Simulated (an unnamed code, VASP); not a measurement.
**Rh in VASP and in the unnamed code**

Contents of INCAR:

```
PREC = Accurate
ENCUT = 500
EDIFF = 1E-6
ISMEAR = -1
SIGMA = 0.05
LREAL = False
LASPH = True
NELM = 120
ALGO = Normal
ISIF = 2
LWAVE = False
LCHARG = False
NBANDS = 14
GGA_COMPAT = False
```

Contents of KPOINTS:

```
regular mesh
0
Gamma
  23 23 23
```

Contents of POSCAR:

```
Rh
1.0
    0.0000000000      1.8769716198      1.8769716198
    1.8769716198      0.0000000000      1.8769716198
    1.8769716198      1.8769716198      0.0000000000
Rh
1
Direct
    0.0000000000      0.0000000000      0.0000000000
```

Input for the unnamed code:

```yaml
crystal:
  lattice:
    - [0.0, 1.8769716198, 1.8769716198]
    - [1.8769716198, 0.0, 1.8769716198]
    - [1.8769716198, 1.8769716198, 0.0]
  atoms:
    - { symbol: Rh, position: [0.0, 0.0, 0.0] }
kpoints:
  mp_grid: { grid: [23, 23, 23] }
scf:
  occupations: { method: fermi_dirac, width: 0.05 }
hamiltonian:
  xc: lda
  pseudopotentials: { kind: all_electron, datasets: crystal }
output:
  forces: true
  stress: true
  eigenvalues: true
```

Alike in both runs: task single point; functional LDA; k mesh 23 × 23 × 23; occupations fermi-dirac, width 0.05 eV; no spin polarisation.

|  | VASP | unnamed code |
| --- | --- | --- |
| version | VASP 6.6.1 | unnamed code |
| potentials or method | VASP PAW LDA potentials, release 64 (Rh_pv), cutoff 500 eV | all-electron PAW with datasets made for the crystal, scalar-relativistic |

```tsv
	VASP	unnamed code	unnamed code less VASP
pressure (GPa)	1.0	0.0	-0.93
```

LDA's correlation is that of Perdew and Zunger in VASP and of Perdew and Wang (1992) in the unnamed code. The unnamed code ran all-electron here, and VASP with PAW potentials.

Time and hardware:

- unnamed code: 15 s of wall time on 1 thread of an Arm Neoverse V1, started by `dft run input.yaml --threads 1 --pin off --max-ram 3072MiB --backend cpu --events-out ev --progress --plain --runs-dir out`.

Each run was timed once on a host shared with other jobs, which can slow it. A run may also have computed things that aren't shown. The unnamed code was a development build.
